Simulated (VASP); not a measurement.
# CdInS2 (P-3m1) in VASP: a series of runs

Runs on CdInS2. Level: PBE. Tasks: single point.

Program: VASP 6.6.1. These are calculated values, not measurements. Logs are shortened: lines on timing, memory, paths and dates and some standing lists are left out, and cuts for length are marked.

### 1 The cell of the first run

It takes space group P-3m1 (No. 164, trigonal). The conventional cell has a = 4.185 Å, b = 4.185 Å, c = 6.138 Å, α = 90.00°, β = 90.00°, γ = 120.00°. Cd (site symmetry -3m) has 6 S at 2.84 Å and 2 In at 3.07 Å within 3.7 Å. Within 3.8 Å of In (site symmetry -3m) lie 6 S at 2.89 Å and 2 Cd at 3.07 Å. S (site symmetry 3m) has 3 Cd at 2.84 Å and 3 In at 2.89 Å and 6 S at 3.83 to 3.98 Å within 4.0 Å.

### 2 Single point, PBE (23.27 Å³/atom)

Contents of INCAR:

```
SYSTEM = CdInS2
PREC = Accurate ; ENCUT = 520
EDIFF = 1E-7 ; ISMEAR = 0
SIGMA = 0.15 ; LREAL = .False.
LASPH = .True. ; NELM = 60
ALGO = Normal ; ISIF = 2
LWAVE = .False. ; LCHARG = .False.
GGA = PE ; NBANDS = 26
```

Contents of KPOINTS:

```
regular mesh
0
Gamma
  15 15 8
  0 0 0
```

Contents of POSCAR:

```
CdInS2
1.0
    4.1848172395      0.0000000000      0.0000000000
   -2.0924086197      3.6241580396      0.0000000000
    0.0000000000      0.0000000000      6.1382899268
Cd In S
1 1 2
Direct
    0.0000000000      0.0000000000      0.0000000000
    0.0000000000      0.0000000000      0.5000000000
    0.6666666667      0.3333333333      0.7578554487
    0.3333333333      0.6666666667      0.2421445513
```

Potentials or basis: VASP PAW PBE potentials, release 64 (Cd, In_d, S).

Started as:

```
> cat potpaw_PBE.64/Cd/POTCAR potpaw_PBE.64/In_d/POTCAR potpaw_PBE.64/S/POTCAR > POTCAR
> mpirun -np 1 vasp_std > vasp.out
```

OUTCAR:

```text
SYSTEM = CdInS2
   PREC = Accurate
   ENCUT = 520
   EDIFF = 1E-7
   ISMEAR = 0
   LREAL = .False.
   LASPH = .True.
   NELM = 60
   ISIF = 2
   GGA = PE

 ion  position               nearest neighbor table
   1  0.000  0.000  0.000-   3 2.84   4 2.84   4 2.84   3 2.84   3 2.84   4 2.84   2 3.07   2 3.07

   2  0.000  0.000  0.500-   3 2.89   4 2.89   4 2.89   3 2.89   3 2.89   4 2.89   1 3.07   1 3.07

   3  0.667  0.333  0.758-   1 2.84   1 2.84   1 2.84   2 2.89   2 2.89   2 2.89
   4  0.333  0.667  0.242-   1 2.84   1 2.84   1 2.84   2 2.89   2 2.89   2 2.89

  LATTYP: Found a hexagonal cell.
 ALAT       =     4.1848172395
 C/A-ratio  =     1.4668000000

  Lattice vectors:

 A1 = (   4.1848172395,   0.0000000000,   0.0000000000)
 A2 = (  -2.0924086197,   3.6241580396,   0.0000000000)
 A3 = (   0.0000000000,   0.0000000000,   6.1382899268)

Analysis of symmetry for initial positions (statically):
=====================================================================
 Subroutine PRICEL returns:
 Original cell was already a primitive cell.

 Routine SETGRP: Setting up the symmetry group for a
 hexagonal supercell.

 Subroutine GETGRP returns: Found 12 space group operations
 (whereof 12 operations were pure point group operations)
 out of a pool of 24 trial point group operations.

The static configuration has the point symmetry D_3d.

Analysis of symmetry for dynamics (positions and initial velocities):
=====================================================================
 Subroutine PRICEL returns:
 Original cell was already a primitive cell.

 Routine SETGRP: Setting up the symmetry group for a
 hexagonal supercell.

 Subroutine GETGRP returns: Found 12 space group operations
 (whereof 12 operations were pure point group operations)
 out of a pool of 24 trial point group operations.

The dynamic configuration has the point symmetry D_3d.

 Subroutine INISYM returns: Found 12 space group operations
 (whereof 12 operations are pure point group operations),
 and found     1 'primitive' translations

----------------------------------------------------------------------------------------

                                     Primitive cell

  volume of cell :      93.0960

  direct lattice vectors                    reciprocal lattice vectors
     4.184817240  0.000000000  0.000000000     0.238959061  0.137963078  0.000000000
[... 89 lines left out ...]
   NELM   =     60;   NELMIN=  2; NELMDL= -5     # of ELM steps
   EDIFF  = 0.1E-06   stopping-criterion for ELM
   LREAL  =      F    real-space projection
   EDIFFG = 0.1E-05   stopping-criterion for IOM
   NSW    =      0    number of steps for IOM
   IBRION =     -1    ionic relax: 0-MD 1-quasi-New 2-CG
   NFREE  =      0    steps in history (QN), initial steepest desc. (CG)
   ISIF   =      2    stress and relaxation
   ISYM   =      2    0-nonsym 1-usesym 2-fastsym
   POTIM  = 0.5000    time-step for ionic-motion
   TEBEG  =    0.0;   TEEND  =   0.0 temperature during run
   PSTRESS=    0.0 pullay stress
   NELECT =      37.0000    total number of electrons
   NUPDOWN=      -1.0000    fix difference up-down
   EMIN   =  10.00;   EMAX   =-10.00  energy-range for DOS
   EFERMI =   0.00;   METHOD = LEGACY
   ISMEAR =     0;   SIGMA  =   0.15  broadening in eV -4-tet -1-fermi 0-gaus
   EFERMI_NEDOS =   21; number of points for ismear=-14 and -15
   IALGO  =     38    algorithm
   IMIX   =      4    mixing-type and parameters
     AMIX     =   0.40;   BMIX     =  1.00
     AMIX_MAG =   1.60;   BMIX_MAG =  1.00
  volume/ion in A,a.u.               =      23.27       157.06
  Fermi-wavevector in a.u.,A,eV,Ry     =   1.203645  2.274559 19.711592  1.448761
  Thomas-Fermi vector in A             =   2.339393
   LORBIT       =      0    0 simple, 1 ext, 2 COOP (PROOUT), +10 PAW based schemes
   GGA     = PE    functional components
   LHFCALC =     F    Hartree Fock is set to
   AEXX    =    0.0000 exact exchange contribution
   IVDW    =     0    specifies the selected vdW correction
   LEPSILON=     F    determine dielectric tensor
   LRPA    =     F    only Hartree local field effects (RPA)
 non-spin polarized calculation
 Gauss-broadening in eV      SIGMA  =   0.15
  energy-cutoff  :      520.00
  volume of cell :       93.10
 maximum number of plane-waves:      2527
   NGX = 15   NGY = 15   NGZ = 23

 number of electron      36.9999996 magnetization

 Free energy of the ion-electron system (eV)
  ---------------------------------------------------
  ext. energy  EPLUGINS =         0.00000000
  ---------------------------------------------------
  free energy    TOTEN  =       -12.65648106 eV

  energy without entropy =      -12.63420347  energy(sigma->0) =      -12.64534227

 E-fermi :   4.7061     XC(G=0):  -9.7824

 val. band max:        4.6989226209   @ k =  -0.1333   0.4667   0.1250
 cond. band min:       4.7097352640   @ k =   0.1333  -0.0000   0.3750
 fundamental gap:      0.0108126432
 Fermi energy:         4.7060604039

 k-point     1 :       0.0000    0.0000    0.0000
  band No.  band energies     occupation
      1     -10.0401      2.00000
      2      -9.9703      2.00000
      3      -9.9703      2.00000
      4      -9.9163      2.00000
      5      -9.9163      2.00000
      6      -8.9155      2.00000
[... 685 lines left out ...]
     25      10.9677      0.00000
     26      11.8486      0.00000

 [... further k-points ...]

------------------------ aborting loop because EDIFF is reached ----------------------------------------

  FORCE on cell =-STRESS in cart. coord.  units (eV):
  Direction    XX          YY          ZZ          XY          YZ          ZX
  --------------------------------------------------------------------------------------
  -------------------------------------------------------------------------------------
  Total       -2.6792460     -2.6792460      3.5065292     -0.0000000      0.0000000      0.0000000
  in kB      -46.1096850    -46.1096850     60.3471857     -0.0000000      0.0000000      0.0000000
  external PRESSURE =     -10.6240614 kB  Pullay stress =       0.0000000 kB

 VOLUME and BASIS-vectors are now :
 -----------------------------------------------------------------------------
  energy-cutoff  :      520.00
  volume of cell :       93.10
      direct lattice vectors                 reciprocal lattice vectors
     4.184817240  0.000000000  0.000000000     0.238959061  0.137963078  0.000000000
    -2.092408620  3.624158040  0.000000000     0.000000000  0.275926157  0.000000000
     0.000000000  0.000000000  6.138289927     0.000000000  0.000000000  0.162911823

 POSITION                                       TOTAL-FORCE (eV/Angst)
 -----------------------------------------------------------------------------------
      0.00000      0.00000      0.00000        -0.000000      0.000000      0.000000
      0.00000      0.00000      3.06914        -0.000000      0.000000      0.000000
      2.09241      1.20805      4.65194        -0.000000      0.000000      0.164073
     -0.00000      2.41611      1.48635         0.000000      0.000000     -0.164073
 -----------------------------------------------------------------------------------
    total drift:                                0.000000     -0.000000      0.000000

  FREE ENERGIE OF THE ION-ELECTRON SYSTEM (eV)
  ---------------------------------------------------
  free  energy   TOTEN  =       -12.6564810638 eV

  energy  without entropy=      -12.6342034701  energy(sigma->0) =      -12.64534227
```

It took 11 min on 1 thread of Intel Xeon 8259CL, shared host; peak memory 0.56 GiB.

Results:

- Free energy: -12.6565 eV
- Pressure: -1.1 GPa
- Largest force: 0.164 eV/Å
- Band gap on the k mesh: zero (an odd number of electrons rules out a gap without spin polarisation)

Forces on the atoms (eV/Å):
```
Cd   0.000  0.000  0.000
In   0.000  0.000  0.000
S    0.000  0.000  0.164
S    0.000  0.000 -0.164
```

Stress tensor (GPa, compression positive):
```
-4.61  0.00  0.00
 0.00 -4.61  0.00
 0.00  0.00  6.03
```

Caveat: the stress differs along the axes, from -5 to 6 GPa; spin-orbit coupling is left out, which moves the levels of the heavy elements; an odd number of electrons without spin polarisation forces a metal; a magnetic or distorted state may lie lower.

### 3 Single point, PBE (24.45 Å³/atom)

This run uses another cell than the first one, of 24.45 Å³/atom.

Contents of INCAR:

```
SYSTEM = CdInS2
PREC = Accurate ; ENCUT = 520
EDIFF = 1E-6 ; ISMEAR = 0
SIGMA = 0.15 ; LREAL = .False.
LASPH = .True. ; NELM = 80
ALGO = Normal ; ISIF = 2
LWAVE = .False. ; LCHARG = .False.
GGA = PE ; NBANDS = 26
```

Contents of KPOINTS:

```
Automatic mesh
0
Gamma
  15 15 8
  0 0 0
```

Contents of POSCAR:

```
CdInS2
1.0
    3.9237230802      0.0000000000      0.0000000000
   -1.9618615401      3.3980438649      0.0000000000
    0.0000000000      0.0000000000      7.3357926708
Cd In S
1 1 2
Direct
    0.0000000000      0.0000000000      0.0000000000
    0.0000000000      0.0000000000      0.5000000000
    0.6666666667      0.3333333333      0.7578554487
    0.3333333333      0.6666666667      0.2421445513
```

Potentials or basis: VASP PAW PBE potentials, release 64 (Cd, In_d, S).

Started as:

```
> cat potpaw_PBE.64/Cd/POTCAR potpaw_PBE.64/In_d/POTCAR potpaw_PBE.64/S/POTCAR > POTCAR
> mpirun -np 1 vasp_std > vasp.out
```

OUTCAR:

```text
SYSTEM = CdInS2
   PREC = Accurate
   ENCUT = 520
   EDIFF = 1E-6
   ISMEAR = 0
   LREAL = .False.
   LASPH = .True.
   NELM = 80
   ISIF = 2
   GGA = PE

 ion  position               nearest neighbor table
   1  0.000  0.000  0.000-   3 2.88   4 2.88   3 2.88   4 2.88   3 2.88   4 2.88   2 3.67   2 3.67

   2  0.000  0.000  0.500-   3 2.95   4 2.95   3 2.95   4 2.95   3 2.95   4 2.95   1 3.67   1 3.67

   3  0.667  0.333  0.758-   1 2.88   1 2.88   1 2.88   2 2.95   2 2.95   2 2.95
   4  0.333  0.667  0.242-   1 2.88   1 2.88   1 2.88   2 2.95   2 2.95   2 2.95

  LATTYP: Found a hexagonal cell.
 ALAT       =     3.9237230802
 C/A-ratio  =     1.8696000000

  Lattice vectors:

 A1 = (   3.9237230802,   0.0000000000,   0.0000000000)
 A2 = (  -1.9618615401,   3.3980438649,   0.0000000000)
 A3 = (   0.0000000000,   0.0000000000,   7.3357926708)

Analysis of symmetry for initial positions (statically):
=====================================================================
 Subroutine PRICEL returns:
 Original cell was already a primitive cell.

 Routine SETGRP: Setting up the symmetry group for a
 hexagonal supercell.

[... 171 lines left out ...]
 E-fermi :   3.9074     XC(G=0):  -9.6012

 val. band max:        3.8987299105   @ k =   0.3333   0.1333   0.5000
 cond. band min:       3.9140625071   @ k =   0.2667   0.0667   0.2500
 fundamental gap:      0.0153325967
 Fermi energy:         3.9074050521

 k-point     1 :       0.0000    0.0000    0.0000
  band No.  band energies     occupation
      1     -10.4367      2.00000
      2     -10.4367      2.00000
      3     -10.4079      2.00000
      4     -10.3618      2.00000
      5     -10.3618      2.00000
      6      -9.0709      2.00000
[... 685 lines left out ...]
     25       9.8048      0.00000
     26      11.0619      0.00000

 [... further k-points ...]

------------------------ aborting loop because EDIFF is reached ----------------------------------------

  FORCE on cell =-STRESS in cart. coord.  units (eV):
  Direction    XX          YY          ZZ          XY          YZ          ZX
  --------------------------------------------------------------------------------------
  -------------------------------------------------------------------------------------
  Total       -1.9517384     -1.9517384     -5.5581784      0.0000000      0.0000000      0.0000000
  in kB      -31.9711178    -31.9711178    -91.0476384      0.0000000      0.0000000      0.0000000
  external PRESSURE =     -51.6632913 kB  Pullay stress =       0.0000000 kB

 VOLUME and BASIS-vectors are now :
 -----------------------------------------------------------------------------
  energy-cutoff  :      520.00
  volume of cell :       97.81
      direct lattice vectors                 reciprocal lattice vectors
     3.923723080  0.000000000  0.000000000     0.254859984  0.147143480  0.000000000
    -1.961861540  3.398043865  0.000000000     0.000000000  0.294286960  0.000000000
     0.000000000  0.000000000  7.335792671     0.000000000  0.000000000  0.136317920

 POSITION                                       TOTAL-FORCE (eV/Angst)
 -----------------------------------------------------------------------------------
      0.00000      0.00000      0.00000         0.000000      0.000000      0.000000
      0.00000      0.00000      3.66790         0.000000      0.000000      0.000000
      1.96186      1.13268      5.55947         0.000000     -0.000000      0.019421
     -0.00000      2.26536      1.77632        -0.000000      0.000000     -0.019421
 -----------------------------------------------------------------------------------
    total drift:                               -0.000000     -0.000000      0.000000

  FREE ENERGIE OF THE ION-ELECTRON SYSTEM (eV)
  ---------------------------------------------------
  free  energy   TOTEN  =       -12.8559087510 eV

  energy  without entropy=      -12.8398523757  energy(sigma->0) =      -12.84788056
```

Wall time 3.4 min (1 thread of Intel Xeon 6975P-C (Granite Rapids), shared host); peak memory 0.58 GiB.

Results:

```
Free energy            : -12.8559 eV
Pressure               : -5.2 GPa
Largest force          : 0.019 eV/Å
Band gap on the k mesh : zero (an odd number of electrons rules out a gap without spin polarisation)
```

Forces on the atoms (eV/Å):
```
Cd   0.000  0.000  0.000
In   0.000  0.000  0.000
S    0.000  0.000  0.019
S    0.000  0.000 -0.019
```

Stress tensor (GPa, compression positive):
```
-3.20  0.00  0.00
 0.00 -3.20  0.00
 0.00  0.00 -9.10
```

Levels at points of the mesh, in eV from the Fermi level:
```
           k point  band 15  band 16  band 17  band 18  band 19  band 20  band 21  band 22
(0.00, 0.00, 0.00)    -1.97    -1.33    -1.33    -0.98    -0.98     2.54     3.85     5.44
(0.00, 0.00, 0.50)    -1.21    -1.21    -1.09    -1.09     0.53     1.22     4.74     5.01
```

Caveat: the stress differs along the axes, from -9 to -3 GPa; spin-orbit coupling is left out, which moves the levels of the heavy elements; an odd number of electrons without spin polarisation forces a metal; a magnetic or distorted state may lie lower.

### 4 Single point, PBE (24.45 Å³/atom)

This run uses another cell than the first one, of 24.45 Å³/atom.

Contents of INCAR:

```
SYSTEM = CdInS2
PREC     = Accurate       ! precision mode
ENCUT    = 520            ! plane-wave cutoff, eV
EDIFF    = 1E-6           ! SCF threshold, eV
ISMEAR   = 0              ! smearing method
SIGMA    = 0.15           ! smearing width, eV
LREAL    = .False.        ! projectors in reciprocal space
LASPH    = .True.         ! aspherical terms in the spheres
NELM     = 80             ! most SCF steps
ALGO     = Normal         ! electronic algorithm
ISIF     = 2              ! what is computed and relaxed
LWAVE    = .False.        ! write WAVECAR
LCHARG   = .False.        ! write CHGCAR
GGA      = PE             ! functional
NBANDS   = 26             ! bands
```

Contents of KPOINTS:

```
regular mesh
0
Gamma
  15 15 8
  0 0 0
```

Contents of POSCAR:

```
CdInS2
1.0
    3.7681850345      0.0000000000      0.0000000000
   -1.8840925172      3.2633439660      0.0000000000
    0.0000000000      0.0000000000      7.9538849708
Cd In S
1 1 2
Direct
    0.0000000000      0.0000000000      0.0000000000
    0.0000000000      0.0000000000      0.5000000000
    0.6666666667      0.3333333333      0.7578554487
    0.3333333333      0.6666666667      0.2421445513
```

Started as:

```
> cat potpaw_PBE.64/Cd/POTCAR potpaw_PBE.64/In_d/POTCAR potpaw_PBE.64/S/POTCAR > POTCAR
> mpirun -np 1 vasp_std > vasp.out
```

Run time: 4.1 min. Hardware: 1 thread of Intel Xeon 6975P-C (Granite Rapids), shared host; peak memory 0.57 GiB.

It converged, with:

```
Free energy            : -12.3137 eV
Pressure               : -5.5 GPa
Largest force          : 0.007 eV/Å
Band gap on the k mesh : zero (an odd number of electrons rules out a gap without spin polarisation)
```

Forces in eV/Å, atoms in the order of the input:
```
Cd   0.000  0.000  0.000
In   0.000  0.000  0.000
S    0.000  0.000  0.007
S    0.000  0.000 -0.007
```

Stress tensor (GPa, compression positive):
```
 -0.12   0.00   0.00
  0.00  -0.12   0.00
  0.00   0.00 -16.14
```

Levels at points of the mesh, in eV from the Fermi level:
```tsv
k point	band 16	band 17	band 18	band 19	band 20	band 21	band 22	band 23
(0.00, 0.00, 0.00)	-0.60	-0.60	-0.34	-0.34	3.52	3.63	6.42	6.42
(0.00, 0.00, 0.50)	-0.51	-0.43	-0.43	0.43	1.28	5.26	5.26	6.42
```

Caveat: the stress differs along the axes, from -16 to -0 GPa; spin-orbit coupling is left out, which moves the levels of the heavy elements; an odd number of electrons without spin polarisation forces a metal; a magnetic or distorted state may lie lower.

(Part 1 of 2 ends here.)

The gap in the log of VASP goes by the Fermi energy; the results here count the filled bands.